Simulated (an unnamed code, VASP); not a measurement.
**Two plane-wave programs on MgO**

```xyz
2
Lattice="0.0000 2.0804 2.0804 2.0804 0.0000 2.0804 2.0804 2.0804 0.0000" Properties=species:S:1:pos:R:3 pbc="T T T"
Mg    0.0000    0.0000    0.0000
O     2.0804    2.0804    2.0804
```

Alike in both runs: functional LDA; k mesh 8 × 8 × 8; occupations gaussian, width 0.02 eV; no spin polarisation.

The unnamed code relaxed the structure, and its values are those at the end. VASP's run is a single point on that final structure, the one shown.

|  | VASP | unnamed code |
| --- | --- | --- |
| version | VASP 6.6.1 | unnamed code |
| potentials or method | VASP PAW LDA potentials, release 64 (Mg_sv, O), cutoff 600 eV | scalar-relativistic, plane waves, PAW |
| valence electrons in the cell | 16 | 16 |

|  | VASP | unnamed code | unnamed code less VASP |
| --- | --- | --- | --- |
| gap on the k mesh at the Fermi level (eV) | 5.05 | 5.03 | -0.018 |
| least direct gap on the mesh (eV) | 5.05 | 5.03 | -0.018 |

LDA's correlation is that of Perdew and Zunger in VASP and of Perdew and Wang (1992) in the unnamed code.

Noted on VASP's run: the cutoff is short for stress, so the pressure is rough.

How long it took:

|  | unnamed code | VASP |
| --- | --- | --- |
| wall time | 0.71 s | not given |
| run on | 4 threads | 1 core |
| processor | Intel Xeon 6975P-C (Granite Rapids) | Intel Xeon Platinum 8375C (Ice Lake) |
| launch command | `dft run input.yaml --threads 4 --pin off --max-ram 10240MiB --backend cpu --events-out ev --progress --plain --runs-dir out` | `mpirun -np 1 vasp_std > vasp.out` |

Each run was timed once on a host shared with other jobs, which can slow it. The unnamed code's time covers its whole relaxation, of 4 steps. The unnamed code was a development build.
